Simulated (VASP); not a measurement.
A run of VASP 6.6.1 is set up as follows.

File INCAR:

```
SYSTEM = HfO2
PREC = Accurate
ENCUT = 520
EDIFF = 1E-7
ISMEAR = -1
SIGMA = 0.05
LREAL = .FALSE.
LASPH = .TRUE.
NELM = 80
ALGO = Normal
ISIF = 2
LWAVE = .FALSE.
LCHARG = .FALSE.
GGA = PE
IBRION = 2
NSW = 60
EDIFFG = -0.01
KPAR = 2
```

Contents of KPOINTS:

```
regular mesh
0
G
  4 5 4
  0 0 0
```

POSCAR

```
HfO2
1.0
    5.2716579936      0.0000000000      0.0000000000
    0.0000000000      5.0047636900      0.0000000000
    0.0000000000      0.0000000000      5.0326850500
Hf O
4 8
Direct
    0.9669940000      0.7325208200      0.7414403500
    0.5330060000      0.7325208200      0.2414403500
    0.4669940000      0.2674791800      0.7414403500
    0.0330060000      0.2674791800      0.2414403500
    0.6321274500      0.9286454000      0.8792672600
    0.8678725500      0.9286454000      0.3792672600
    0.2339485200      0.5398830500      0.4922923900
    0.2660514800      0.5398830500      0.9922923900
    0.7660514800      0.4601169500      0.9922923900
    0.7339485200      0.4601169500      0.4922923900
    0.1321274500      0.0713546000      0.8792672600
    0.3678725500      0.0713546000      0.3792672600
```

Potentials or basis: VASP PAW PBE potentials, release 64 (Hf_pv, O).

The run is started by

```console
$ cat potpaw_PBE.64/Hf_pv/POTCAR potpaw_PBE.64/O/POTCAR > POTCAR
$ mpirun -np 2 vasp_std > vasp.out
```

Task: What does it give for the band gap on the k mesh?

Result: 4.46 eV (least direct gap 4.68 eV).

Task: Predict the energy gained by relaxing.

Result: 0.1 meV/atom.

Step by step:
| step | energy change (eV) | largest force (eV/Å) | pressure (GPa) |
| --- | --- | --- | --- |
| 1 | 0.0000 | 0.0554 | 3.68 |
| 2 | -0.0007 | 0.0451 | 3.65 |
| 3 | -0.0007 | 0.0568 | 3.64 |
| 4 | -0.0010 | 0.0167 | 3.66 |
| 5 | -0.0010 | 0.0081 | 3.66 |

Caveat: spin-orbit coupling is left out, which moves the levels of the heavy elements. A k mesh can miss the band edges.

Time and hardware: the PBE relaxation behind this (12 atoms in its input) took 3.8 min of wall time on 2 MPI ranks of Intel Xeon Platinum 8488C (Sapphire Rapids). The host was shared with other jobs.
